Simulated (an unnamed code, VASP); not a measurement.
BaTiO3 in VASP and in the unnamed code

```
CELL_PARAMETERS angstrom
3.99980 0.02000 0.02000
0.02000 3.99980 0.02000
0.02009 0.02009 4.01800
ATOMIC_POSITIONS crystal
Ba 0.00000 0.00000 0.00000
Ti 0.50000 0.50000 0.48200
O 0.50000 0.50000 0.01600
O 0.50000 0.00000 0.51500
O 0.00000 0.50000 0.51500
```

Change from the starting cell: equal xy, yz and zx shear strains of +1 %.

Alike in both runs: task single point; functional PBEsol; k mesh 7 × 7 × 7; occupations fermi-dirac, width 0.08 eV; no spin polarisation.

```csv
,VASP,unnamed code
version,VASP 6.6.1,unnamed code
potentials or method,"VASP PAW PBE potentials, release 64 (Ba_sv, Ti_sv, O), cutoff 520 eV","all-electron LAPW, scalar-relativistic"
```

|  | VASP | unnamed code | unnamed code less VASP |
| --- | --- | --- | --- |
| pressure (GPa) | -1.8 | -3.6 | -1.82 |
| traceless stress, the component that is largest in VASP (GPa) | -1.23 | -1.20 | +0.037 |
| rms of the force components (eV/Å) | 0.114 | 0.123 | +0.0088 |

VASP's potentials were made for PBE, not for PBEsol. Atom by atom the forces differ by 0.019 eV/Å (rms over components). The unnamed code ran all-electron here, and VASP with PAW potentials.

Spin-orbit coupling is off throughout.

Time and hardware:

- unnamed code: 77 s of wall time on 2 threads of an Intel Xeon 6975P-C (Granite Rapids), started by `dft run input.yaml --threads 2 --pin off --max-ram 8192MiB --backend cpu --events-out ev --progress --plain --runs-dir out`.

Each time is that of a single run on a shared host, so it is rough. A run may also have computed things that aren't shown. The unnamed code was a development build. These times show the scale of the cost.
